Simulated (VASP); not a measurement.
Runs of VASP 6.6.1 on FeO. The structure is that of space group Fm-3m (No. 225), or close to it. The cells are those of the table. 

```csv
task,level,potentials or basis,fixed moment (μB),cell,k mesh,cutoff (eV),smearing,grid for exact exchange (PRECFOCK),share of exact exchange,screening parameter,ions in elastic constants,gap on the mesh (eV),pressure (GPa),moment (μB)
single point,PBE,"VASP PAW PBE potentials, release 64 (Fe, O)",-,"a = 3.048 Å, angles 60.0°, 2 atoms",11 × 11 × 11,520,gaussian 0.029 eV,-,-,-,-,none,-0.2,4.00
single point,HSE06,"VASP PAW PBE potentials, release 64 (Fe, O)",-,"a = 3.108 Å, angles 60.0°, 2 atoms",6 × 6 × 6,520,fermi-dirac 0.05 eV,Normal,0.25,0.2079 1/Å,-,none,(a),(b)
elastic constants,PBE,"VASP PAW PBE potentials, release 64 (Fe, O)",-,"a = 3.048 Å, angles 60.0°, 2 atoms",8 × 8 × 8,600,fermi-dirac 0.05 eV,-,-,-,relaxed,-,-,4.00
single point,r2SCANh,"VASP PAW PBE potentials, release 64 (Fe, O)",-,"a = 2.986 Å, angles 60.0°, 2 atoms",6 × 6 × 6,520,fermi-dirac 0.05 eV,Normal,0.1,-,-,none,5.1,4.00
single point,PBE,"VASP PAW PBE potentials, release 64 (Fe_sv, O)",6.0,"a = 3.048 Å, angles 60.0°, 2 atoms",9 × 9 × 9,700,fermi-dirac 0.05 eV,-,-,-,-,-,54.2,6.00
```

Alike in all rows: spin collinear, ferromagnetic start.

Question: Fill in the values left out.

Answer: (a) -16.0; (b) 4.01.

Caveats: some runs use coarse meshes; a cell with one magnetic atom can't hold antiferromagnetic order, which such compounds often take; the PAW data sets were made with another functional, which shifts forces and pressure a little (at least some runs); semilocal functionals often make such compounds metallic where correlation or magnetic order opens a gap, which also shifts bond lengths (at least some runs); the cell stands under pressure (at least some runs); the total moment is fixed, so each spin has its own Fermi level and the state may be an excited one (at least some runs).

A gap of «none» marks levels without a gap at the run's occupations.

The runs don't all hold the same shells in valence.

Wall time of the runs with 2 atoms in the input: PBE single point (2 runs), 33 to 54 s each; PBE elastic-constant run, 6.7 min; HSE06 single point, 53 min; r2SCANh single point, 84 min. They ran on one MPI rank of various AMD EPYC and Intel Xeon processors. Launch command: `mpirun -np 1 vasp_std > vasp.out`. The times give a sense of scale, and aren't a controlled comparison. The hosts were shared, so the times are rough.
